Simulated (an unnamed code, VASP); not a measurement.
# Two plane-wave programs on K8HPt4

```
K Pt H
1.0
     7.56293    0.00000    0.00000
     0.00000    7.56293    0.00000
     0.00000    0.00000    7.56293
K Pt H
8 4 1
Direct
  0.74357 0.75323 0.74662
  0.23362 0.24637 0.25348
  0.23361 0.24639 0.74601
  0.74359 0.75326 0.25294
  0.23362 0.75380 0.25347
  0.74358 0.24692 0.74661
  0.74360 0.24689 0.25295
  0.23360 0.75378 0.74601
  0.98806 0.00008 0.99976
  0.48523 0.50008 0.99977
  0.48935 0.00008 0.49977
  0.98804 0.50008 0.49975
  0.27338 0.50013 0.99963
```

Alike in both runs: functional PBEsol; k mesh 2 × 2 × 2; occupations fermi-dirac, width 0.1 eV; no spin polarisation.

The unnamed code relaxed the structure, and its values are those at the end. VASP's run is a single point on that final structure, the one shown.

|  | VASP | unnamed code |
| --- | --- | --- |
| version | VASP 6.6.1 | unnamed code |
| potentials or method | VASP PAW PBE potentials, release 64 (K_sv, Pt, H) | scalar-relativistic, plane waves, PAW |
| plane-wave cutoff (eV) | 520 | 420 |
| valence electrons in the cell | 113 | 145 |

|  | VASP | unnamed code | unnamed code less VASP |
| --- | --- | --- | --- |
| rms of the force components (eV/Å) | 0.013 | 0.007 | -0.0060 |

VASP's potentials were made for PBE, not for PBEsol. VASP's potentials hold 113 valence electrons a cell and the unnamed code's 145, so a difference there can come from the potentials and not from the codes.

The k mesh is coarse, so the values compare programs but aren't converged. Spin-orbit coupling is off throughout.

Time and hardware:

|  | unnamed code | VASP |
| --- | --- | --- |
| wall time | 75 s | not given |
| run on | 2 threads | 1 core |
| processor | Intel Xeon Platinum 8259CL (Skylake/Cascade Lake) | virtual AMD Turin |
| launch command | `dft run input.yaml --threads 2 --pin off --max-ram 5120MiB --backend cpu --events-out ev --progress --plain --runs-dir out` | `mpirun -np 1 vasp_std > vasp.out` |

Each time is that of a single run on a shared host, so it is rough. The unnamed code's time covers its whole relaxation, of 8 steps. The unnamed code was a development build. These times show the scale of the cost.
